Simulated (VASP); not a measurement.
# VN2 (I4/mcm) in VASP: notebook

VN2 is run at these levels: PBEsol; tasks: single point, relaxation of shape and atoms at fixed volume.

Everything below comes from runs of VASP 6.6.1. Logs are shortened: lines on timing, memory, paths and dates and some standing lists are left out, and cuts for length are marked.

**1. The cell of the first run**

Symmetry: I4/mcm, No. 140, tetragonal system. Conventional cell: a = 4.337 Å, b = 4.337 Å, c = 5.024 Å, α = 90.00°, β = 90.00°, γ = 90.00°. Within 2.8 Å of V (site symmetry 422) lie 8 N at 2.15 Å and 2 V at 2.51 Å. Within 1.8 Å of N (site symmetry m2m) lie 1 N at 1.38 Å.

**2. Single point, PBEsol (volume scaled by 1.06, then relaxed in part)**

INCAR reads:

```
SYSTEM = VN2
PREC = Accurate
ENCUT = 520
EDIFF = 1E-6
ISMEAR = 0
SIGMA = 0.1
LREAL = .FALSE.
LASPH = .TRUE.
NELM = 100
ALGO = Normal
ISIF = 2
LWAVE = .FALSE.
LCHARG = .TRUE.
GGA = PS
LELF = .TRUE.
LVHAR = .TRUE.
NBANDS = 32
```

KPOINTS reads:

```
Automatic mesh
0
G
  12 12 12
  0 0 0
```

POSCAR reads:

```
VN2
1.0
   -2.1684664404      2.1684664404      2.5118429997
    2.1684664404     -2.1684664404      2.5118429997
    2.1684664404      2.1684664404     -2.5118429997
V N
2 4
Direct
    0.2500000000      0.2500000000      0.0000000000
    0.7500000000      0.7500000000      0.0000000000
    0.1127060259      0.6127060259      0.7254120518
    0.6127060259      0.8872939741      0.5000000000
    0.8872939741      0.3872939741      0.2745879482
    0.3872939741      0.1127060259      0.5000000000
```

Potentials or basis: VASP PAW PBE potentials, release 64 (V_sv, N).

The run is started by

```sh
$ cat potpaw_PBE.64/V_sv/POTCAR potpaw_PBE.64/N/POTCAR > POTCAR
$ mpirun -np 1 vasp_std > vasp.out
```

OUTCAR:

```text
SYSTEM = VN2
   PREC = Accurate
   ENCUT = 520
   EDIFF = 1E-6
   ISMEAR = 0
   LREAL = .FALSE.
   LASPH = .TRUE.
   NELM = 100
   ISIF = 2
   GGA = PS

 ion  position               nearest neighbor table
   1  0.250  0.250  0.000-   5 2.15   3 2.15   6 2.15   6 2.15   4 2.15   4 2.15   3 2.15   5 2.15
                             2 2.51   2 2.51
   2  0.750  0.750  0.000-   5 2.15   3 2.15   4 2.15   4 2.15   6 2.15   6 2.15   5 2.15   3 2.15
                             1 2.51   1 2.51
   3  0.113  0.613  0.725-   5 1.38   1 2.15   2 2.15   2 2.15   1 2.15
   4  0.613  0.887  0.500-   6 1.38   2 2.15   1 2.15   2 2.15   1 2.15
   5  0.887  0.387  0.275-   3 1.38   2 2.15   1 2.15   2 2.15   1 2.15
   6  0.387  0.113  0.500-   4 1.38   1 2.15   2 2.15   1 2.15   2 2.15

  LATTYP: Found a body centered tetragonal cell.
 ALAT       =     4.3369328808
 C/A-ratio  =     1.1583499532

  Lattice vectors:

 A1 = (  -2.1684664404,   2.1684664404,   2.5118429997)
 A2 = (   2.1684664404,  -2.1684664404,   2.5118429997)
 A3 = (   2.1684664404,   2.1684664404,  -2.5118429997)

Analysis of symmetry for initial positions (statically):
=====================================================================
 Subroutine PRICEL returns:
 Original cell was already a primitive cell.

 Routine SETGRP: Setting up the symmetry group for a
 body centered tetragonal supercell.

 Subroutine GETGRP returns: Found 16 space group operations
 (whereof  8 operations were pure point group operations)
 out of a pool of 16 trial point group operations.

The static configuration has the point symmetry C_4h.
 The point group associated with its full space group is D_4h.

Analysis of symmetry for dynamics (positions and initial velocities):
=====================================================================
 Subroutine PRICEL returns:
 Original cell was already a primitive cell.

 Routine SETGRP: Setting up the symmetry group for a
 body centered tetragonal supercell.

 Subroutine GETGRP returns: Found 16 space group operations
 (whereof  8 operations were pure point group operations)
 out of a pool of 16 trial point group operations.

The dynamic configuration has the point symmetry C_4h.
 The point group associated with its full space group is D_4h.

 Subroutine INISYM returns: Found 16 space group operations
 (whereof  8 operations are pure point group operations),
 and found     1 'primitive' translations

----------------------------------------------------------------------------------------

                                     Primitive cell

  volume of cell :      47.2452

  direct lattice vectors                    reciprocal lattice vectors
    -2.168466440  2.168466440  2.511843000     0.000000000  0.230577698  0.199057027
     2.168466440 -2.168466440  2.511843000     0.230577698  0.000000000  0.199057027
     2.168466440  2.168466440 -2.511843000     0.230577698  0.230577698  0.000000000

  length of vectors
     3.964069709  3.964069709  3.964069709     0.304614141  0.304614141  0.326086108

  position of ions in fractional coordinates (direct lattice)
     0.250000000  0.250000000  0.000000000
     0.750000000  0.750000000  0.000000000
     0.112706026  0.612706026  0.725412052
     0.612706026  0.887293974  0.500000000
     0.887293974  0.387293974  0.274587948
     0.387293974  0.112706026  0.500000000

  ion indices of the primitive-cell ions
   primitive index   ion index
                 1           1
                 2           2
                 3           3
                 4           4
                 5           5
                 6           6

----------------------------------------------------------------------------------------

 KPOINTS: Automatic mesh

Automatic generation of k-mesh.
 Grid dimensions read from file:
 generate k-points for:   12   12   12

 Generating k-lattice:

  Cartesian coordinates                     Fractional coordinates (reciprocal lattice)
     0.000000000  0.019214808  0.016588086     0.083333333  0.000000000  0.000000000
     0.019214808  0.000000000  0.016588086     0.000000000  0.083333333  0.000000000
     0.019214808  0.019214808  0.000000000     0.000000000  0.000000000  0.083333333

  Length of vectors
     0.025384512  0.025384512  0.027173842

  Shift w.r.t. Gamma in fractional coordinates (k-lattice)
     0.000000000  0.000000000  0.000000000

 Subroutine IBZKPT returns following result:
 ===========================================

 Found    163 irreducible k-points:

 Following reciprocal coordinates:
            Coordinates               Weight
  0.000000  0.000000  0.000000      1.000000
  0.083333  0.000000 -0.000000      8.000000
  0.166667  0.000000 -0.000000      8.000000
  0.250000  0.000000 -0.000000      8.000000
  0.333333  0.000000 -0.000000      8.000000
  0.416667  0.000000 -0.000000      8.000000
[... 16 lines left out ...]
  0.500000  0.166667 -0.000000     16.000000
 -0.416667  0.166667  0.000000     16.000000
 [... further k-points ...]
   k-points           NKPTS =    163   k-points in BZ     NKDIM =    163   number of bands    NBANDS=     32
   number of dos      NEDOS =    301   number of ions     NIONS =      6
   total plane-waves  NPLWV =  27000
   dimension x,y,z NGX =    30 NGY =   30 NGZ =   30
   dimension x,y,z NGXF=    60 NGYF=   60 NGZF=   60
   ions per type =               2   4
   NGX,Y,Z   is equivalent  to a cutoff of  12.58, 12.58, 12.58 a.u.
   NGXF,Y,Z  is equivalent  to a cutoff of  25.16, 25.16, 25.16 a.u.
 SYSTEM =  VN2
   PREC   = accura    normal or accurate (medium, high low for compatibility)
   ISTART =      0    job   : 0-new  1-cont  2-samecut
   ICHARG =      2    charge: 1-file 2-atom 10-const
   ISPIN  =      1    spin polarized calculation?
   LNONCOLLINEAR =      F non collinear calculations
   LSORBIT =      F    spin-orbit coupling
   LASPH  =      T    aspherical Exc in radial PAW
   ENCUT  =  520.0 eV  38.22 Ry    6.18 a.u.   7.37  7.37  7.37*2*pi/ulx,y,z
   NELM   =    100;   NELMIN=  2; NELMDL= -5     # of ELM steps
   EDIFF  = 0.1E-05   stopping-criterion for ELM
   LREAL  =      F    real-space projection
   EDIFFG = 0.1E-04   stopping-criterion for IOM
   NSW    =      0    number of steps for IOM
   IBRION =     -1    ionic relax: 0-MD 1-quasi-New 2-CG
   NFREE  =      0    steps in history (QN), initial steepest desc. (CG)
   ISIF   =      2    stress and relaxation
   ISYM   =      2    0-nonsym 1-usesym 2-fastsym
   POTIM  = 0.5000    time-step for ionic-motion
   TEBEG  =    0.0;   TEEND  =   0.0 temperature during run
   PSTRESS=    0.0 pullay stress
   NELECT =      46.0000    total number of electrons
   NUPDOWN=      -1.0000    fix difference up-down
   EMIN   =  10.00;   EMAX   =-10.00  energy-range for DOS
   EFERMI =   0.00;   METHOD = LEGACY
   ISMEAR =     0;   SIGMA  =   0.10  broadening in eV -4-tet -1-fermi 0-gaus
   EFERMI_NEDOS =   21; number of points for ismear=-14 and -15
   IALGO  =     38    algorithm
   IMIX   =      4    mixing-type and parameters
     AMIX     =   0.40;   BMIX     =  1.00
     AMIX_MAG =   1.60;   BMIX_MAG =  1.00
  volume/ion in A,a.u.               =       7.87        53.14
  Fermi-wavevector in a.u.,A,eV,Ry     =   1.622588  3.066246 35.821288  2.632790
  Thomas-Fermi vector in A             =   2.716176
   LORBIT       =      0    0 simple, 1 ext, 2 COOP (PROOUT), +10 PAW based schemes
   GGA     = PS    functional components
   LHFCALC =     F    Hartree Fock is set to
   AEXX    =    0.0000 exact exchange contribution
   IVDW    =     0    specifies the selected vdW correction
   LEPSILON=     F    determine dielectric tensor
   LRPA    =     F    only Hartree local field effects (RPA)
 non-spin polarized calculation
 Gauss-broadening in eV      SIGMA  =   0.10
  energy-cutoff  :      520.00
  volume of cell :       47.25
 maximum number of plane-waves:      1306
 NGX is ok and might be reduce to    30
   NGX = 15   NGY = 15   NGZ = 15

 number of electron      46.0000011 magnetization

 Free energy of the ion-electron system (eV)
  ---------------------------------------------------
  ext. energy  EPLUGINS =         0.00000000
  ---------------------------------------------------
  free energy    TOTEN  =       -56.84855103 eV

  energy without entropy =      -56.83491005  energy(sigma->0) =      -56.84173054

 E-fermi :  10.9720     XC(G=0): -13.7340

 val. band max:       10.9656646330   @ k =   0.5000   0.5000   0.3333
 cond. band min:      10.9742671572   @ k =   0.4167   0.0833   0.0833
 fundamental gap:      0.0086025242
 Fermi energy:        10.9719841870

 k-point     1 :       0.0000    0.0000    0.0000
  band No.  band energies     occupation
      1     -54.3638      2.00000
      2     -54.2143      2.00000
      3     -28.5378      2.00000
      4     -28.3233      2.00000
      5     -28.3233      2.00000
      6     -28.3143      2.00000
[... 24 lines left out ...]
     31      13.1056      0.00000
     32      15.3843      0.00000

 k-point     2 :       0.0833    0.0000   -0.0000
  band No.  band energies     occupation
      1     -54.3612      2.00000
      2     -54.2168      2.00000
      3     -28.5252      2.00000
      4     -28.3239      2.00000
      5     -28.3237      2.00000
      6     -28.3154      2.00000
[... 24 lines left out ...]
     31      13.2298      0.00000
     32      15.2744      0.00000

 k-point     3 :       0.1667    0.0000   -0.0000
  band No.  band energies     occupation
      1     -54.3536      2.00000
      2     -54.2242      2.00000
      3     -28.4882      2.00000
      4     -28.3255      2.00000
      5     -28.3246      2.00000
      6     -28.3187      2.00000
[... 24 lines left out ...]
     31      13.5149      0.00000
     32      14.9626      0.00000

 k-point     4 :       0.2500    0.0000   -0.0000
  band No.  band energies     occupation
      1     -54.3416      2.00000
      2     -54.2359      2.00000
      3     -28.4288      2.00000
      4     -28.3276      2.00000
      5     -28.3258      2.00000
      6     -28.3230      2.00000
[... 654 lines left out ...]
     31      13.6735      0.00000
     32      14.5336      0.00000

 k-point    23 :       0.5000    0.1667   -0.0000
  band No.  band energies     occupation
      1     -54.3194      2.00000
      2     -54.2574      2.00000
      3     -28.4065      2.00000
      4     -28.3656      2.00000
      5     -28.3370      2.00000
      6     -28.3152      2.00000
[... 24 lines left out ...]
     31      13.7582      0.00000
     32      14.5904      0.00000

 k-point    24 :      -0.4167    0.1667    0.0000
  band No.  band energies     occupation
      1     -54.3352      2.00000
      2     -54.2417      2.00000
      3     -28.4433      2.00000
      4     -28.4028      2.00000
      5     -28.3363      2.00000
      6     -28.3124      2.00000
[... 24 lines left out ...]
     31      13.9000      0.00000
     32      14.5523      0.00000

 [... further k-points ...]
[... 5 lines left out ...]
  --------------------------------------------------------------------------------------
  -------------------------------------------------------------------------------------
  Total       -4.9007410     -4.9007410     -5.0059857      0.0000000     -0.0000000      0.0000000
  in kB     -166.1936551   -166.1936551   -169.7627084      0.0000000     -0.0000000      0.0000000
  external PRESSURE =    -167.3833395 kB  Pullay stress =       0.0000000 kB

 VOLUME and BASIS-vectors are now :
 -----------------------------------------------------------------------------
  energy-cutoff  :      520.00
  volume of cell :       47.25
      direct lattice vectors                 reciprocal lattice vectors
    -2.168466440  2.168466440  2.511843000     0.000000000  0.230577698  0.199057027
     2.168466440 -2.168466440  2.511843000     0.230577698  0.000000000  0.199057027
     2.168466440  2.168466440 -2.511843000     0.230577698  0.230577698  0.000000000

 POSITION                                       TOTAL-FORCE (eV/Angst)
 -----------------------------------------------------------------------------------
      0.00000      0.00000      1.25592        -0.000000      0.000000     -0.000000
      0.00000      0.00000      3.76776        -0.000000      0.000000     -0.000000
      2.65726      0.48880      0.00000         0.062562      0.062562     -0.000000
      1.67967      0.48880      2.51184        -0.062562      0.062562     -0.000000
     -0.48880      1.67967      2.51184        -0.062562     -0.062562      0.000000
      0.48880      1.67967      0.00000         0.062562     -0.062562     -0.000000
 -----------------------------------------------------------------------------------
    total drift:                                0.000000     -0.000000      0.000000

  FREE ENERGIE OF THE ION-ELECTRON SYSTEM (eV)
  ---------------------------------------------------
  free  energy   TOTEN  =       -56.8485510251 eV

  energy  without entropy=      -56.8349100465  energy(sigma->0) =      -56.84173054
```

It took 3 min on 1 thread of Intel Xeon Platinum 8488C (Sapphire Rapids), shared host; peak memory 0.31 GiB.

What came out:

```
Free energy            : -56.8486 eV
Pressure               : -16.7 GPa
Largest force          : 0.088 eV/Å
Band gap on the k mesh : zero (band 23 reaches 11.15 eV, above the bottom of band 24 at 10.85 eV)
```

Forces in eV/Å, atoms in the order of the input:
```
V    0.000  0.000  0.000
V    0.000  0.000  0.000
N    0.063  0.063  0.000
N   -0.063  0.063  0.000
N   -0.063 -0.063  0.000
N    0.063 -0.063  0.000
```

Caveat: the cell differs from its parent crystal (volume scaled by 1.06, then relaxed in part); the PAW data sets were made with another functional, which shifts forces and pressure a little; the run has no spin polarisation.

**3. Relaxation of shape and atoms at fixed volume, PBEsol (volume scaled by 1.10)**

INCAR reads:

```
PREC = Accurate ; ENCUT = 600
EDIFF = 1E-7 ; ISMEAR = 0
SIGMA = 0.1 ; LREAL = False
LASPH = True ; NELM = 80
ALGO = Normal ; ISIF = 4
LWAVE = False ; LCHARG = False
GGA = PS ; IBRION = 2
NSW = 50 ; EDIFFG = -0.01
```

KPOINTS reads:

```
Automatic mesh
0
Gamma
  12 12 12
```

POSCAR, as its differences from that of step 2:

```diff
@@ -2,5 +2,5 @@
 1.0
-   -2.1684664404      2.1684664404      2.5118429997
-    2.1684664404     -2.1684664404      2.5118429997
-    2.1684664404      2.1684664404     -2.5118429997
+   -2.1954066664      2.1954066664      2.5430492092
+    2.1954066664     -2.1954066664      2.5430492092
+    2.1954066664      2.1954066664     -2.5430492092
 V N
```

Potentials or basis: VASP PAW PBE potentials, release 64 (V_sv, N).

The run is started by

```sh
$ cat potpaw_PBE.64/V_sv/POTCAR potpaw_PBE.64/N/POTCAR > POTCAR
$ mpirun -np 1 vasp_std > vasp.out
```

OUTCAR:

```text
PREC = Accurate
   ENCUT = 600
   EDIFF = 1E-7
   ISMEAR = 0
   LREAL = False
   LASPH = True
   NELM = 80
   ISIF = 4
   GGA = PS
   IBRION = 2
   NSW = 50
   EDIFFG = -0.01

 ion  position               nearest neighbor table
   1  0.250  0.250  0.000-   5 2.18   3 2.18   6 2.18   6 2.18   4 2.18   4 2.18   3 2.18   5 2.18
                             2 2.54   2 2.54
   2  0.750  0.750  0.000-   5 2.18   3 2.18   4 2.18   4 2.18   6 2.18   6 2.18   5 2.18   3 2.18
                             1 2.54   1 2.54
   3  0.113  0.613  0.725-   5 1.40   1 2.18   2 2.18   2 2.18   1 2.18
   4  0.613  0.887  0.500-   6 1.40   2 2.18   1 2.18   2 2.18   1 2.18
   5  0.887  0.387  0.275-   3 1.40   2 2.18   1 2.18   2 2.18   1 2.18
   6  0.387  0.113  0.500-   4 1.40   1 2.18   2 2.18   1 2.18   2 2.18

  LATTYP: Found a body centered tetragonal cell.
 ALAT       =     4.3908133328
[... 354 lines left out ...]

 Free energy of the ion-electron system (eV)
  ---------------------------------------------------
  ext. energy  EPLUGINS =         0.00000000
  ---------------------------------------------------
  free energy    TOTEN  =       -56.62250756 eV

  energy without entropy =      -56.60791439  energy(sigma->0) =      -56.61521098

 E-fermi :  10.3981     XC(G=0): -13.5184

 val. band max:       10.3959502951   @ k =   0.2500   0.2500   0.1667
 cond. band min:      10.4030673674   @ k =  -0.1667   0.5000   0.1667
 fundamental gap:      0.0071170723
 Fermi energy:        10.3980914887

 k-point     1 :       0.0000    0.0000    0.0000
  band No.  band energies     occupation
      1     -54.9160      2.00000
      2     -54.7896      2.00000
      3     -29.0388      2.00000
      4     -28.8716      2.00000
      5     -28.8716      2.00000
      6     -28.8615      2.00000
[... 709 lines left out ...]
     26      11.3201      0.00000
     27      11.7399      0.00000

 [... further k-points ...]
[... 5 lines left out ...]
  --------------------------------------------------------------------------------------
  -------------------------------------------------------------------------------------
  Total       -7.9087868     -7.9087868     -7.9034957      0.0000000      0.0000000      0.0000000
  in kB     -258.4495238   -258.4495238   -258.2766182      0.0000000      0.0000000      0.0000000
  external PRESSURE =    -258.3918886 kB  Pullay stress =       0.0000000 kB
[... 21 lines left out ...]
  FREE ENERGIE OF THE ION-ELECTRON SYSTEM (eV)
  ---------------------------------------------------
  free  energy   TOTEN  =       -56.6225075648 eV

  energy  without entropy=      -56.6079143895  energy(sigma->0) =      -56.61521098

 reached required accuracy - stopping structural energy minimisation
```

CONTCAR:

```text
VN2
   1.00000000000000
    -2.1928784520870077    2.1928784520870077    2.5489164561339255
     2.1928784520870077   -2.1928784520870077    2.5489164561339255
     2.1928784520870077    2.1928784520870077   -2.5489164561339255
  V               N
     2     4
Direct
     0.2500000000000000    0.2500000000000000    0.0000000000000000
     0.7500000000000000    0.7500000000000000    0.0000000000000000
     0.1118705715112188    0.6118705715112187    0.7237411430224306
     0.6118705715112187    0.8881294284887813    0.5000000000000000
     0.8881294284887813    0.3881294284887812    0.2762588569775695
     0.3881294284887811    0.1118705715112188    0.5000000000000000

  0.00000000E+00  0.00000000E+00  0.00000000E+00
  0.00000000E+00  0.00000000E+00  0.00000000E+00
  0.00000000E+00  0.00000000E+00  0.00000000E+00
  0.00000000E+00  0.00000000E+00  0.00000000E+00
  0.00000000E+00  0.00000000E+00  0.00000000E+00
  0.00000000E+00  0.00000000E+00  0.00000000E+00
```

Run time: 13 min. Hardware: 1 thread of Oxide Virtual Turin-like, shared host; peak memory 0.31 GiB.

Results:

* Free energy: -56.6225 eV
* Energy gained by relaxing: 0.5 meV/atom
* Ionic steps: 5
* Pressure after relaxing: -25.8 GPa
* Largest force after relaxing: 0.005 eV/Å
* Band gap on the k mesh: zero (band 23 reaches 10.56 eV, above the bottom of band 24 at 10.28 eV)

Forces in eV/Å, atoms in the order of the input:
```
V    0.000  0.000  0.000
V    0.000  0.000  0.000
N    0.003  0.003  0.000
N   -0.003  0.003  0.000
N   -0.003 -0.003  0.000
N    0.003 -0.003  0.000
```

The path:
```
step  energy change (eV)  largest force (eV/Å)  pressure (GPa)  volume (Å³)
   1              0.0000                0.2178          -26.55        49.03
   2             -0.0002                0.2449          -25.16        49.03
   3             -0.0028                0.0101          -25.87        49.03
   4             -0.0028                0.0149          -25.85        49.03
   5             -0.0028                0.0049          -25.84        49.03
```

Final structure:
```
V N
1.0
    -2.19288    2.19288    2.54892
     2.19288   -2.19288    2.54892
     2.19288    2.19288   -2.54892
V N
2 4
Direct
  0.25000 0.25000 0.00000
  0.75000 0.75000 0.00000
  0.11187 0.61187 0.72374
  0.61187 0.88813 0.50000
  0.88813 0.38813 0.27626
  0.38813 0.11187 0.50000
```

Caveat: the cell differs from its parent crystal (volume scaled by 1.10); the PAW data sets were made with another functional, which shifts forces and pressure a little; the run has no spin polarisation.
